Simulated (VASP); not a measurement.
# WSe2 in VASP: single point with PBEsol+D3(BJ)

Aim: the single point of WSe2 with PBEsol+D3(BJ).

All numbers are computed with VASP 6.6.1; they aren't measurements. Logs are shortened: lines on timing, memory, paths and dates and some standing lists are left out, and cuts for length are marked.

**1. The cell of the first run**

The cell holds a sheet with vacuum, 3 atoms: a = 3.240 Å, b = 3.240 Å, c = 30.520 Å, α = 90.00°, β = 90.00°, γ = 120.00°.

**2. Single point, PBEsol+D3(BJ)**

INCAR reads:

```
  PREC = Accurate
  ENCUT = 400
  EDIFF = 1E-6
  ISMEAR = 0
  SIGMA = 0.03
  LREAL = F
  LASPH = T
  NELM = 120
  ALGO = Normal
  ISIF = 2
  LWAVE = F
  LCHARG = T
  LDIPOL = T
  IDIPOL = 3
  DIPOL = 0.5 0.5 0.284
  GGA = PS
  IVDW = 12
  LELF = T
  LVHAR = T
  LVACPOTAV = T
  NBANDS = 20
  GGA_COMPAT = F
  NELMDL = -8
```

KPOINTS reads:

```
Automatic mesh
0
Gamma
  12 12 1
```

POSCAR reads:

```
WSe2
1.0
    3.2404365391      0.0000000000      0.0000000000
   -1.6202182695      2.8063003622      0.0000000000
    0.0000000000      0.0000000000     30.5199999966
Se W
2 1
Direct
    0.6666666667      0.3333333333      0.2293367556
    0.6666666667      0.3333333333      0.3394705839
    0.3333333333      0.6666666667      0.2844036698
```

Potentials or basis: VASP PAW PBE potentials, release 64 (Se, W_sv).

Started as:

```bash
> cat potpaw_PBE.64/Se/POTCAR potpaw_PBE.64/W_sv/POTCAR > POTCAR
> mpirun -np 1 vasp_std > vasp.out
```

OUTCAR:

```text
PREC = Accurate
   ENCUT = 400
   EDIFF = 1E-6
   ISMEAR = 0
   LREAL = F
   LASPH = T
   NELM = 120
   ISIF = 2
   GGA = PS
   IVDW = 12
   NELMDL = -8
 IVDW          = 12

 ion  position               nearest neighbor table
   1  0.667  0.333  0.229-   3 2.51   3 2.51   3 2.51
   2  0.667  0.333  0.339-   3 2.51   3 2.51   3 2.51
   3  0.333  0.667  0.284-   2 2.51   2 2.51   2 2.51   1 2.51   1 2.51   1 2.51

  LATTYP: Found a hexagonal cell.
 ALAT       =     3.2404365391
 C/A-ratio  =     9.4184840926

  Lattice vectors:

 A1 = (   3.2404365391,   0.0000000000,   0.0000000000)
 A2 = (  -1.6202182695,   2.8063003622,   0.0000000000)
 A3 = (   0.0000000000,   0.0000000000,  30.5199999966)

Analysis of symmetry for initial positions (statically):
=====================================================================
 Subroutine PRICEL returns:
 Original cell was already a primitive cell.

 Routine SETGRP: Setting up the symmetry group for a
 hexagonal supercell.

 Subroutine GETGRP returns: Found 12 space group operations
 (whereof  6 operations were pure point group operations)
 out of a pool of 24 trial point group operations.

The static configuration has the point symmetry C_3v.
 The point group associated with its full space group is D_3h.

Analysis of symmetry for dynamics (positions and initial velocities):
=====================================================================
 Subroutine PRICEL returns:
 Original cell was already a primitive cell.

 Routine SETGRP: Setting up the symmetry group for a
 hexagonal supercell.

 Subroutine GETGRP returns: Found 12 space group operations
 (whereof  6 operations were pure point group operations)
 out of a pool of 24 trial point group operations.

The dynamic configuration has the point symmetry C_3v.
 The point group associated with its full space group is D_3h.

 Subroutine INISYM returns: Found 12 space group operations
 (whereof  6 operations are pure point group operations),
 and found     1 'primitive' translations

----------------------------------------------------------------------------------------

                                     Primitive cell

  volume of cell :     277.5378

  direct lattice vectors                    reciprocal lattice vectors
     3.240436539  0.000000000  0.000000000     0.308600396  0.178170522  0.000000000
    -1.620218270  2.806300362  0.000000000     0.000000000  0.356341044  0.000000000
     0.000000000  0.000000000 30.519999997     0.000000000  0.000000000  0.032765400

  length of vectors
     3.240436539  3.240436539 30.519999997     0.356341044  0.356341044  0.032765400

  position of ions in fractional coordinates (direct lattice)
     0.666666667  0.333333333  0.229336756
     0.666666667  0.333333333  0.339470584
     0.333333333  0.666666667  0.284403670

  ion indices of the primitive-cell ions
   primitive index   ion index
                 1           1
                 2           2
                 3           3

----------------------------------------------------------------------------------------

 KPOINTS: Automatic mesh

Automatic generation of k-mesh.
 Grid dimensions read from file:
 generate k-points for:   12   12    1

 Generating k-lattice:

  Cartesian coordinates                     Fractional coordinates (reciprocal lattice)
     0.025716700  0.014847543  0.000000000     0.083333333  0.000000000  0.000000000
     0.000000000  0.029695087  0.000000000     0.000000000  0.083333333  0.000000000
     0.000000000  0.000000000  0.032765400     0.000000000  0.000000000  1.000000000

  Length of vectors
     0.029695087  0.029695087  0.032765400

  Shift w.r.t. Gamma in fractional coordinates (k-lattice)
     0.000000000  0.000000000  0.000000000

 Subroutine IBZKPT returns following result:
 ===========================================

 Found     19 irreducible k-points:

 Following reciprocal coordinates:
            Coordinates               Weight
  0.000000  0.000000  0.000000      1.000000
  0.083333  0.000000  0.000000      6.000000
  0.166667  0.000000  0.000000      6.000000
  0.250000  0.000000  0.000000      6.000000
  0.333333  0.000000  0.000000      6.000000
  0.416667  0.000000  0.000000      6.000000
[... 11 lines left out ...]
  0.333333  0.250000  0.000000     12.000000
  0.333333  0.333333  0.000000      2.000000
   k-points           NKPTS =     19   k-points in BZ     NKDIM =     19   number of bands    NBANDS=     20
   number of dos      NEDOS =    301   number of ions     NIONS =      3
   total plane-waves  NPLWV = 115200
   dimension x,y,z NGX =    24 NGY =   24 NGZ =  200
   dimension x,y,z NGXF=    48 NGYF=   48 NGZF=  400
   ions per type =               2   1
   NGX,Y,Z   is equivalent  to a cutoff of  12.31, 12.31, 10.89 a.u.
   NGXF,Y,Z  is equivalent  to a cutoff of  24.63, 24.63, 21.79 a.u.
 SYSTEM =  unknown system
   PREC   = accura    normal or accurate (medium, high low for compatibility)
   ISTART =      0    job   : 0-new  1-cont  2-samecut
   ICHARG =      2    charge: 1-file 2-atom 10-const
   ISPIN  =      1    spin polarized calculation?
   LNONCOLLINEAR =      F non collinear calculations
   LSORBIT =      F    spin-orbit coupling
   LASPH  =      T    aspherical Exc in radial PAW
   ENCUT  =  400.0 eV  29.40 Ry    5.42 a.u.   5.28  5.28 49.77*2*pi/ulx,y,z
   NELM   =    120;   NELMIN=  2; NELMDL= -8     # of ELM steps
   EDIFF  = 0.1E-05   stopping-criterion for ELM
   LREAL  =      F    real-space projection
   EDIFFG = 0.1E-04   stopping-criterion for IOM
   NSW    =      0    number of steps for IOM
   IBRION =     -1    ionic relax: 0-MD 1-quasi-New 2-CG
   NFREE  =      0    steps in history (QN), initial steepest desc. (CG)
   ISIF   =      2    stress and relaxation
   ISYM   =      2    0-nonsym 1-usesym 2-fastsym
   POTIM  = 0.5000    time-step for ionic-motion
   TEBEG  =    0.0;   TEEND  =   0.0 temperature during run
   PSTRESS=    0.0 pullay stress
   NELECT =      26.0000    total number of electrons
   NUPDOWN=      -1.0000    fix difference up-down
   EMIN   =  10.00;   EMAX   =-10.00  energy-range for DOS
   EFERMI =   0.00;   METHOD = LEGACY
   ISMEAR =     0;   SIGMA  =   0.03  broadening in eV -4-tet -1-fermi 0-gaus
   EFERMI_NEDOS =   21; number of points for ismear=-14 and -15
   IALGO  =     38    algorithm
   IMIX   =      4    mixing-type and parameters
     AMIX     =   0.40;   BMIX     =  1.00
     AMIX_MAG =   1.60;   BMIX_MAG =  1.00
  volume/ion in A,a.u.               =      92.51       624.31
  Fermi-wavevector in a.u.,A,eV,Ry     =   0.743519  1.405047  7.521573  0.552820
  Thomas-Fermi vector in A             =   1.838653
   LORBIT       =      0    0 simple, 1 ext, 2 COOP (PROOUT), +10 PAW based schemes
   GGA     = PS    functional components
   LHFCALC =     F    Hartree Fock is set to
   AEXX    =    0.0000 exact exchange contribution
   IVDW    =    12    specifies the selected vdW correction
   LEPSILON=     F    determine dielectric tensor
   LRPA    =     F    only Hartree local field effects (RPA)
 non-spin polarized calculation
 Gauss-broadening in eV      SIGMA  =   0.03
  energy-cutoff  :      400.00
  volume of cell :      277.54
 maximum number of plane-waves:      5075
 NGX is ok and might be reduce to    24

 dipolmoment           0.000000      0.000000     -0.000017 electrons x Angstroem

 number of electron      26.0000003 magnetization

 dipolmoment           0.000000      0.000000      0.000003 electrons x Angstroem

 Free energy of the ion-electron system (eV)
  ---------------------------------------------------
  ext. energy  EPLUGINS =         0.00000000
  ---------------------------------------------------
  free energy    TOTEN  =       -23.22463694 eV

  energy without entropy =      -23.22463694  energy(sigma->0) =      -23.22463694

 E-fermi :  -2.5107     XC(G=0):  -2.6920

 val. band max:       -2.7152770463   @ k =   0.3333   0.3333   0.0000
 cond. band min:      -1.0654880200   @ k =   0.1667   0.1667   0.0000
 fundamental gap:      1.6497890263
 Fermi energy:        -2.5107317741

 k-point     1 :       0.0000    0.0000    0.0000
  band No.  band energies     occupation
      1     -76.6227      2.00000
      2     -40.9117      2.00000
      3     -40.7296      2.00000
      4     -40.7296      2.00000
      5     -17.7165      2.00000
      6     -16.4163      2.00000
[... 12 lines left out ...]
     19       2.0777      0.00000
     20       2.4224      0.00000

 k-point     2 :       0.0833    0.0000    0.0000
  band No.  band energies     occupation
      1     -76.6219      2.00000
      2     -40.9081      2.00000
      3     -40.7485      2.00000
      4     -40.7340      2.00000
      5     -17.6041      2.00000
      6     -16.3590      2.00000
[... 12 lines left out ...]
     19       2.2207      0.00000
     20       2.5812      0.00000

 k-point     3 :       0.1667    0.0000    0.0000
  band No.  band energies     occupation
      1     -76.6195      2.00000
      2     -40.8982      2.00000
      3     -40.7997      2.00000
      4     -40.7460      2.00000
      5     -17.2811      2.00000
      6     -16.1947      2.00000
[... 12 lines left out ...]
     19       2.6260      0.00000
     20       2.9893      0.00000

 k-point     4 :       0.2500    0.0000    0.0000
  band No.  band energies     occupation
      1     -76.6162      2.00000
      2     -40.8846      2.00000
      3     -40.8688      2.00000
      4     -40.7623      2.00000
      5     -16.7928      2.00000
      6     -15.9486      2.00000
[... 314 lines left out ...]
 k-point    18 :       0.3333    0.2500    0.0000
  band No.  band energies     occupation
      1     -76.6085      2.00000
      2     -40.9573      2.00000
      3     -40.8745      2.00000
      4     -40.8525      2.00000
      5     -15.2950      2.00000
      6     -15.2024      2.00000
[... 12 lines left out ...]
     19       4.5143      0.00000
     20       5.7747      0.00000

 k-point    19 :       0.3333    0.3333    0.0000
  band No.  band energies     occupation
      1     -76.6081      2.00000
      2     -40.9355      2.00000
      3     -40.9078      2.00000
      4     -40.8507      2.00000
      5     -15.1947      2.00000
      6     -15.1480      2.00000
[... 12 lines left out ...]
     19       3.9111      0.00000
     20       6.0070      0.00000

------------------------ aborting loop because EDIFF is reached ----------------------------------------

 Edisp (eV)   -0.87573

 E8    (eV) :    -0.6110

  FORCE on cell =-STRESS in cart. coord.  units (eV):
  Direction    XX          YY          ZZ          XY          YZ          ZX
  --------------------------------------------------------------------------------------
  -------------------------------------------------------------------------------------
  Total       0.13025     0.13025     0.19111     0.00000     0.00000     0.00000
  in kB       0.75194     0.75194     1.10326     0.00000     0.00000     0.00000
  external pressure =        0.87 kB  Pullay stress =        0.00 kB

 VOLUME and BASIS-vectors are now :
 -----------------------------------------------------------------------------
  energy-cutoff  :      400.00
  volume of cell :      277.54
      direct lattice vectors                 reciprocal lattice vectors
     3.240436539  0.000000000  0.000000000     0.308600396  0.178170522  0.000000000
    -1.620218270  2.806300362  0.000000000     0.000000000  0.356341044  0.000000000
     0.000000000  0.000000000 30.519999997     0.000000000  0.000000000  0.032765400

 POSITION                                       TOTAL-FORCE (eV/Angst)
 -----------------------------------------------------------------------------------
      1.62022      0.93543      6.99936         0.000000     -0.000000     -0.065519
      1.62022      0.93543     10.36064         0.000000     -0.000000      0.065519
     -0.00000      1.87087      8.68000        -0.000000      0.000000      0.000000
 -----------------------------------------------------------------------------------
    total drift:                                0.000000     -0.000000      0.000180

  FREE ENERGIE OF THE ION-ELECTRON SYSTEM (eV)
  ---------------------------------------------------
  free  energy   TOTEN  =       -24.1003708342 eV

  energy  without entropy=      -24.1003708342  energy(sigma->0) =      -24.10037083

 vacuum level on the upper side and lower side of the slab         2.396         2.396
```

Wall time 2.7 min (1 thread of Intel Xeon (Emerald Rapids), shared host); peak memory 0.36 GiB.

What came out:

| Quantity | Value |
| --- | --- |
| Free energy | -24.1004 eV |
| Largest force | 0.066 eV/Å |
| Band gap on the k mesh | 1.65 eV (least direct gap 1.81 eV) |
| Dispersion energy per atom | -0.292 eV |

Forces on the atoms (eV/Å):
```
Se   0.000  0.000 -0.066
Se   0.000  0.000  0.066
W    0.000  0.000  0.000
```

Levels at points of the mesh, in eV from the valence-band top:
| k point | band 10 | band 11 | band 12 | band 13 | band 14 | band 15 | band 16 | band 17 |
| --- | --- | --- | --- | --- | --- | --- | --- | --- |
| (0.00, 0.00, 0.00) | -2.29 | -1.10 | -1.10 | -0.52 | 3.15 | 3.15 | 3.33 | 3.33 |
| (0.50, 0.00, 0.00) | -2.99 | -2.26 | -1.05 | -0.77 | 2.65 | 2.91 | 3.78 | 4.55 |

Caveat: the PAW data sets were made with another functional, which shifts forces and pressure a little; spin-orbit coupling is left out, which moves the levels of the heavy elements.
